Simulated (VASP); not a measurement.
Set up this calculation in VASP 6.6.1, as the native input.

```yaml
Task: single point
Functional: LDA
Potentials_or_basis: VASP PAW LDA potentials, release 64 (Mn_pv, O)
Cutoff: 600 eV
k_mesh: 5 × 5 × 8
Occupations: gaussian, width 0.05 eV
Spin: collinear spin, zero start
Starting_moments: "[0.0, 0.0, 0.0, 0.0, 0.0, 0.0] μB"
Fixed_moment: 0 μB
Hubbard_terms: Mn d U = 4.0 eV
Dipole_correction: no
Further_INCAR_settings: ALGO = Normal; EDIFF = 1e-06; NBANDS = 38
```

The structure of MnO2 lies in POSCAR:

```
MnO2
1.0
    4.3959987700      0.0000000000      0.0000000000
    0.0000000000      4.3959987700      0.0000000000
    0.0000000000      0.0000000000      2.8709991900
Mn O
2 4
Direct
    0.0000000000      0.0000000000      0.0000000000
    0.5000000000      0.5000000000      0.5000000000
    0.3020000000      0.3020000000      0.0000000000
    0.1980000000      0.8020000000      0.5000000000
    0.6980000000      0.6980000000      0.0000000000
    0.8020000000      0.1980000000      0.5000000000
```

These files were run (other wordings do the same):

INCAR

```
  ALGO = Normal
  EDIFF = 1E-6
  ENCUT = 600
  GGA_COMPAT = False
  ISIF = 2
  ISMEAR = 0
  ISPIN = 2
  LASPH = True
  LCHARG = False
  LDAU = True
  LDAUJ = 0 0
  LDAUL = 2 -1
  LDAUPRINT = 1
  LDAUTYPE = 2
  LDAUU = 4 0
  LMAXMIX = 4
  LORBIT = 11
  LREAL = False
  LWAVE = False
  MAGMOM = 0 0 0 0 0 0
  NBANDS = 38
  NELM = 200
  NUPDOWN = 0.0
  PREC = Accurate
  SIGMA = 0.05
```

KPOINTS

```
k-points
0
Gamma
  5 5 8
```

Potentials or basis: VASP PAW LDA potentials, release 64 (Mn_pv, O).

Launch:

```bash
$ cat potpaw_LDA.64/Mn_pv/POTCAR potpaw_LDA.64/O/POTCAR > POTCAR
$ mpirun -np 1 vasp_std > vasp.out
```

Results of the run:

```json
{
 "Pressure": "-18.8 GPa",
 "Largest force": "0.290 eV/Å",
 "Net moment": "0.00 μB per cell",
 "Valence electrons inside the program's atomic spheres": "Mn 11.84; O 4.96"
}
```

Caveat: the stress differs along the axes, from -21 to -14 GPa; the total moment is fixed, so each spin has its own Fermi level.

It took 5.8 min on 1 thread of Oxide Virtual Turin-like Processor, with other jobs on the host, peak memory 0.2 GiB.
